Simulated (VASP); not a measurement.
# VN2 (I4/mcm) in VASP: further runs

Runs on VN2. Level: PBEsol. Tasks: single point.

Program: VASP 6.6.1. These are calculated values, not measurements. Logs are shortened: lines on timing, memory, paths and dates and some standing lists are left out, and cuts for length are marked.

## 1. The cell of the first run

Symmetry: I4/mcm, No. 140, tetragonal system. The conventional cell has a = 4.590 Å, b = 4.590 Å, c = 4.232 Å, α = 90.00°, β = 90.00°, γ = 90.00°. V (site symmetry 422) has 2 V at 2.12 Å and 8 N at 2.13 Å within 2.8 Å. N (site symmetry m2m) has 1 N at 1.48 Å within 2.0 Å.

## 2. Single point, PBEsol

Contents of INCAR:

```
SYSTEM = VN2
  ALGO = Normal
  EDIFF = 1E-7
  ENCUT = 520
  GGA = PS
  ISIF = 2
  ISMEAR = 0
  LASPH = .TRUE.
  LCHARG = .TRUE.
  LELF = .TRUE.
  LREAL = .FALSE.
  LVHAR = .TRUE.
  LWAVE = .FALSE.
  NBANDS = 32
  NELM = 100
  PREC = Accurate
  SIGMA = 0.15
```

Contents of KPOINTS:

```
k-points
0
G
  18 18 18
  0 0 0
```

Contents of POSCAR:

```
VN2
1.0
   -2.2948204600      2.2948204600      2.1158974226
    2.2948204600     -2.2948204600      2.1158974226
    2.2948204600      2.2948204600     -2.1158974226
V N
2 4
Direct
    0.2500000000      0.2500000000      0.0000000000
    0.7500000000      0.7500000000      0.0000000000
    0.1142608421      0.6142608421      0.7285216842
    0.6142608421      0.8857391579      0.5000000000
    0.8857391579      0.3857391579      0.2714783158
    0.3857391579      0.1142608421      0.5000000000
```

Potentials or basis: VASP PAW PBE potentials, release 64 (V_sv, N).

The run is started by

```sh
$ cat potpaw_PBE.64/V_sv/POTCAR potpaw_PBE.64/N/POTCAR > POTCAR
$ mpirun -np 1 vasp_std > vasp.out
```

OUTCAR:

```text
SYSTEM = VN2
   EDIFF = 1E-7
   ENCUT = 520
   GGA = PS
   ISIF = 2
   ISMEAR = 0
   LASPH = .TRUE.
   LREAL = .FALSE.
   NELM = 100
   PREC = Accurate

 ion  position               nearest neighbor table
   1  0.250  0.250  0.000-   2 2.12   2 2.12   6 2.13   6 2.13   4 2.13   4 2.13   5 2.13   3 2.13
                             5 2.13   3 2.13
   2  0.750  0.750  0.000-   1 2.12   1 2.12   4 2.13   4 2.13   6 2.13   6 2.13   3 2.13   5 2.13
                             3 2.13   5 2.13
   3  0.114  0.614  0.729-   5 1.48   1 2.13   2 2.13   2 2.13   1 2.13
   4  0.614  0.886  0.500-   6 1.48   2 2.13   1 2.13   2 2.13   1 2.13
   5  0.886  0.386  0.271-   3 1.48   2 2.13   1 2.13   2 2.13   1 2.13
   6  0.386  0.114  0.500-   4 1.48   1 2.13   2 2.13   1 2.13   2 2.13

  LATTYP: Found a body centered tetragonal cell.
 ALAT       =     4.5896409200
 C/A-ratio  =     0.9220317927

  Lattice vectors:

 A1 = (  -2.2948204600,   2.2948204600,   2.1158974226)
 A2 = (   2.2948204600,  -2.2948204600,   2.1158974226)
 A3 = (   2.2948204600,   2.2948204600,  -2.1158974226)

Analysis of symmetry for initial positions (statically):
=====================================================================
 Subroutine PRICEL returns:
 Original cell was already a primitive cell.

 Routine SETGRP: Setting up the symmetry group for a
 body centered tetragonal supercell.

 Subroutine GETGRP returns: Found 16 space group operations
 (whereof  8 operations were pure point group operations)
 out of a pool of 16 trial point group operations.

The static configuration has the point symmetry C_4h.
 The point group associated with its full space group is D_4h.

Analysis of symmetry for dynamics (positions and initial velocities):
=====================================================================
 Subroutine PRICEL returns:
 Original cell was already a primitive cell.

 Routine SETGRP: Setting up the symmetry group for a
 body centered tetragonal supercell.

 Subroutine GETGRP returns: Found 16 space group operations
 (whereof  8 operations were pure point group operations)
 out of a pool of 16 trial point group operations.

The dynamic configuration has the point symmetry C_4h.
 The point group associated with its full space group is D_4h.

 Subroutine INISYM returns: Found 16 space group operations
 (whereof  8 operations are pure point group operations),
 and found     1 'primitive' translations

----------------------------------------------------------------------------------------

                                     Primitive cell

  volume of cell :      44.5710

  direct lattice vectors                    reciprocal lattice vectors
    -2.294820460  2.294820460  2.115897423     0.000000000  0.217881969  0.236306351
     2.294820460 -2.294820460  2.115897423     0.217881969  0.000000000  0.236306351
     2.294820460  2.294820460 -2.115897423     0.217881969  0.217881969  0.000000000

  length of vectors
     3.874199761  3.874199761  3.874199761     0.321423776  0.321423776  0.308131635

  position of ions in fractional coordinates (direct lattice)
     0.250000000  0.250000000  0.000000000
     0.750000000  0.750000000  0.000000000
     0.114260842  0.614260842  0.728521684
     0.614260842  0.885739158  0.500000000
     0.885739158  0.385739158  0.271478316
     0.385739158  0.114260842  0.500000000

  ion indices of the primitive-cell ions
   primitive index   ion index
                 1           1
                 2           2
                 3           3
                 4           4
                 5           5
                 6           6

----------------------------------------------------------------------------------------

 KPOINTS: k-points

Automatic generation of k-mesh.
 Grid dimensions read from file:
 generate k-points for:   18   18   18

 Generating k-lattice:

  Cartesian coordinates                     Fractional coordinates (reciprocal lattice)
     0.000000000  0.012104554  0.013128131     0.055555556  0.000000000  0.000000000
     0.012104554  0.000000000  0.013128131     0.000000000  0.055555556  0.000000000
     0.012104554  0.012104554  0.000000000     0.000000000  0.000000000  0.055555556

  Length of vectors
     0.017856876  0.017856876  0.017118424

  Shift w.r.t. Gamma in fractional coordinates (k-lattice)
     0.000000000  0.000000000  0.000000000

 Subroutine IBZKPT returns following result:
 ===========================================

 Found    480 irreducible k-points:

 Following reciprocal coordinates:
            Coordinates               Weight
  0.000000  0.000000  0.000000      1.000000
  0.055556  0.000000 -0.000000      8.000000
  0.111111  0.000000 -0.000000      8.000000
  0.166667  0.000000  0.000000      8.000000
  0.222222  0.000000 -0.000000      8.000000
  0.277778  0.000000 -0.000000      8.000000
[... 16 lines left out ...]
 -0.277778  0.055556  0.000000     16.000000
 -0.222222  0.055556  0.000000     16.000000
 [... further k-points ...]
   k-points           NKPTS =    480   k-points in BZ     NKDIM =    480   number of bands    NBANDS=     32
   number of dos      NEDOS =    301   number of ions     NIONS =      6
   total plane-waves  NPLWV =  27000
   dimension x,y,z NGX =    30 NGY =   30 NGZ =   30
   dimension x,y,z NGXF=    60 NGYF=   60 NGZF=   60
   ions per type =               2   4
   NGX,Y,Z   is equivalent  to a cutoff of  12.87, 12.87, 12.87 a.u.
   NGXF,Y,Z  is equivalent  to a cutoff of  25.75, 25.75, 25.75 a.u.
 SYSTEM =  VN2
   PREC   = accura    normal or accurate (medium, high low for compatibility)
   ISTART =      0    job   : 0-new  1-cont  2-samecut
   ICHARG =      2    charge: 1-file 2-atom 10-const
   ISPIN  =      1    spin polarized calculation?
   LNONCOLLINEAR =      F non collinear calculations
   LSORBIT =      F    spin-orbit coupling
   LASPH  =      T    aspherical Exc in radial PAW
   ENCUT  =  520.0 eV  38.22 Ry    6.18 a.u.   7.20  7.20  7.20*2*pi/ulx,y,z
   NELM   =    100;   NELMIN=  2; NELMDL= -5     # of ELM steps
   EDIFF  = 0.1E-06   stopping-criterion for ELM
   LREAL  =      F    real-space projection
   EDIFFG = 0.1E-05   stopping-criterion for IOM
   NSW    =      0    number of steps for IOM
   IBRION =     -1    ionic relax: 0-MD 1-quasi-New 2-CG
   NFREE  =      0    steps in history (QN), initial steepest desc. (CG)
   ISIF   =      2    stress and relaxation
   ISYM   =      2    0-nonsym 1-usesym 2-fastsym
   POTIM  = 0.5000    time-step for ionic-motion
   TEBEG  =    0.0;   TEEND  =   0.0 temperature during run
   PSTRESS=    0.0 pullay stress
   NELECT =      46.0000    total number of electrons
   NUPDOWN=      -1.0000    fix difference up-down
   EMIN   =  10.00;   EMAX   =-10.00  energy-range for DOS
   EFERMI =   0.00;   METHOD = LEGACY
   ISMEAR =     0;   SIGMA  =   0.15  broadening in eV -4-tet -1-fermi 0-gaus
   EFERMI_NEDOS =   21; number of points for ismear=-14 and -15
   IALGO  =     38    algorithm
   IMIX   =      4    mixing-type and parameters
     AMIX     =   0.40;   BMIX     =  1.00
     AMIX_MAG =   1.60;   BMIX_MAG =  1.00
  volume/ion in A,a.u.               =       7.43        50.13
  Fermi-wavevector in a.u.,A,eV,Ry     =   1.654411  3.126384 37.240181  2.737076
  Thomas-Fermi vector in A             =   2.742683
   LORBIT       =      0    0 simple, 1 ext, 2 COOP (PROOUT), +10 PAW based schemes
   GGA     = PS    functional components
   LHFCALC =     F    Hartree Fock is set to
   AEXX    =    0.0000 exact exchange contribution
   IVDW    =     0    specifies the selected vdW correction
   LEPSILON=     F    determine dielectric tensor
   LRPA    =     F    only Hartree local field effects (RPA)
 non-spin polarized calculation
 Gauss-broadening in eV      SIGMA  =   0.15
  energy-cutoff  :      520.00
  volume of cell :       44.57
 maximum number of plane-waves:      1217
 NGX is ok and might be reduce to    30

 number of electron      46.0000015 magnetization

 Free energy of the ion-electron system (eV)
  ---------------------------------------------------
  ext. energy  EPLUGINS =         0.00000000
  ---------------------------------------------------
  free energy    TOTEN  =       -53.65528287 eV

  energy without entropy =      -53.64432836  energy(sigma->0) =      -53.64980562

 E-fermi :  11.2075     XC(G=0): -14.0954

 val. band max:       11.2070554365   @ k =   0.5000   0.5000   0.1667
 cond. band min:      11.2081146668   @ k =  -0.4444   0.4444   0.1667
 fundamental gap:      0.0010592304
 Fermi energy:        11.2074876074

 k-point     1 :       0.0000    0.0000    0.0000
  band No.  band energies     occupation
      1     -53.9505      2.00000
      2     -53.2706      2.00000
      3     -29.2160      2.00000
      4     -27.7919      2.00000
      5     -27.7919      2.00000
      6     -27.3972      2.00000
[... 24 lines left out ...]
     31      14.3430      0.00000
     32      16.4830      0.00000

 k-point     2 :       0.0556    0.0000   -0.0000
  band No.  band energies     occupation
      1     -53.9456      2.00000
      2     -53.2761      2.00000
      3     -29.1948      2.00000
      4     -27.7895      2.00000
      5     -27.7893      2.00000
      6     -27.4007      2.00000
[... 24 lines left out ...]
     31      14.3501      0.00000
     32      16.4372      0.00000

 k-point     3 :       0.1111    0.0000   -0.0000
  band No.  band energies     occupation
      1     -53.9310      2.00000
      2     -53.2923      2.00000
      3     -29.1318      2.00000
      4     -27.7824      2.00000
      5     -27.7817      2.00000
      6     -27.4111      2.00000
[... 24 lines left out ...]
     31      14.3973      0.00000
     32      16.3054      0.00000

 k-point     4 :       0.1667    0.0000    0.0000
  band No.  band energies     occupation
      1     -53.9072      2.00000
      2     -53.3187      2.00000
      3     -29.0285      2.00000
      4     -27.7706      2.00000
      5     -27.7691      2.00000
      6     -27.4280      2.00000
[... 24 lines left out ...]
     31      14.4978      0.00000
     32      16.1037      0.00000

 k-point     5 :       0.2222    0.0000   -0.0000
  band No.  band energies     occupation
      1     -53.8748      2.00000
      2     -53.3543      2.00000
      3     -28.8874      2.00000
      4     -27.7541      2.00000
      5     -27.7517      2.00000
      6     -27.4507      2.00000
[... 584 lines left out ...]
     31      14.6578      0.00000
     32      15.1584      0.00000

 k-point    22 :      -0.3333    0.0556    0.0000
  band No.  band energies     occupation
      1     -53.8334      2.00000
      2     -53.3988      2.00000
      3     -28.7146      2.00000
      4     -27.7499      2.00000
      5     -27.7293      2.00000
      6     -27.4794      2.00000
[... 24 lines left out ...]
     31      14.7421      0.00000
     32      15.3788      0.00000

 k-point    23 :      -0.2778    0.0556    0.0000
  band No.  band energies     occupation
      1     -53.8738      2.00000
      2     -53.3551      2.00000
      3     -28.8898      2.00000
      4     -27.7697      2.00000
      5     -27.7510      2.00000
      6     -27.4518      2.00000
[... 24 lines left out ...]
     31      14.7849      0.00000
     32      15.6272      0.00000

 k-point    24 :      -0.2222    0.0556    0.0000
  band No.  band energies     occupation
      1     -53.9064      2.00000
      2     -53.3193      2.00000
      3     -29.0306      2.00000
      4     -27.7842      2.00000
      5     -27.7682      2.00000
      6     -27.4291      2.00000
[... 24 lines left out ...]
     31      14.7484      0.00000
     32      15.8849      0.00000

 [... further k-points ...]

------------------------ aborting loop because EDIFF is reached ----------------------------------------

  FORCE on cell =-STRESS in cart. coord.  units (eV):
  Direction    XX          YY          ZZ          XY          YZ          ZX
  --------------------------------------------------------------------------------------
  -------------------------------------------------------------------------------------
  Total      -14.1630970    -14.1630970     32.9049506      0.0000000      0.0000000      0.0000000
  in kB     -509.1160468   -509.1160468   1182.8231032      0.0000000      0.0000000      0.0000000
  external PRESSURE =      54.8636698 kB  Pullay stress =       0.0000000 kB

 VOLUME and BASIS-vectors are now :
 -----------------------------------------------------------------------------
  energy-cutoff  :      520.00
  volume of cell :       44.57
      direct lattice vectors                 reciprocal lattice vectors
    -2.294820460  2.294820460  2.115897423     0.000000000  0.217881969  0.236306351
     2.294820460 -2.294820460  2.115897423     0.217881969  0.000000000  0.236306351
     2.294820460  2.294820460 -2.115897423     0.217881969  0.217881969  0.000000000

 POSITION                                       TOTAL-FORCE (eV/Angst)
 -----------------------------------------------------------------------------------
      0.00000      0.00000      1.05795        -0.000000     -0.000000      0.000000
      0.00000      0.00000      3.17385        -0.000000     -0.000000      0.000000
      2.81924      0.52442      0.00000        -0.360671     -0.360671     -0.000000
      1.77040      0.52442      2.11590         0.360671     -0.360671      0.000000
     -0.52442      1.77040      2.11590         0.360671      0.360671      0.000000
      0.52442      1.77040      0.00000        -0.360671      0.360671     -0.000000
 -----------------------------------------------------------------------------------
    total drift:                                0.000000     -0.000000      0.000000

  FREE ENERGIE OF THE ION-ELECTRON SYSTEM (eV)
  ---------------------------------------------------
  free  energy   TOTEN  =       -53.6552828744 eV

  energy  without entropy=      -53.6443283611  energy(sigma->0) =      -53.64980562
```

Wall time 5.6 min (1 thread of Intel Xeon 6975P-C (Granite Rapids), shared host); peak memory 0.59 GiB.

Results:

```
Free energy            : -53.6553 eV
Pressure               : 5.5 GPa
Largest force          : 0.510 eV/Å
Band gap on the k mesh : zero (bands 23 and 24 overlap by 0.59 eV)
```

Forces on the atoms (eV/Å):
```
V    0.000  0.000  0.000
V    0.000  0.000  0.000
N   -0.361 -0.361  0.000
N    0.361 -0.361  0.000
N    0.361  0.361  0.000
N   -0.361  0.361  0.000
```

Caveat: the stress differs along the axes, from -51 to 118 GPa; the PAW data sets were made with another functional, which shifts forces and pressure a little; the run has no spin polarisation.

(Part 1 of 2 ends here.)
